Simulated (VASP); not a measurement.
A run of VASP 6.6.1:

Contents of INCAR:

```
  PREC = Accurate
  ENCUT = 500
  EDIFF = 1E-6
  ISMEAR = 0
  SIGMA = 0.2
  LREAL = F
  LASPH = T
  NELM = 120
  ALGO = Normal
  ISIF = 2
  LWAVE = F
  LCHARG = F
  GGA = PE
  NBANDS = 22
  GGA_COMPAT = F
```

File KPOINTS:

```
Automatic mesh
0
Gamma
  7 7 7
```

File POSCAR:

```
Cd2Te
1.0
   -2.0766563723      2.0766563723      4.6811832558
    2.0766563723     -2.0766563723      4.6811832558
    2.0766563723      2.0766563723     -4.6811832558
Cd Te
2 1
Direct
    0.6622373902      0.6622373902      0.0000000000
    0.3377626098      0.3377626098      0.0000000000
    0.0000000000      0.0000000000      0.0000000000
```

Potentials or basis: VASP PAW PBE potentials, release 64 (Cd, Te).

Launch:

```console
$ cat potpaw_PBE.64/Cd/POTCAR potpaw_PBE.64/Te/POTCAR > POTCAR
$ mpirun -np 1 vasp_std > vasp.out
```

Hardware: 1 thread of Intel(R) Xeon(R) Processor (Emerald Rapids) (shared host).

Problem. Estimate the wall time of this run.

Solution. Wall time 85 s on 1 thread of Intel(R) Xeon(R) Processor (Emerald Rapids) (shared host), peak memory 0.27 GiB. Counts: scf iterations 13, k points 40.
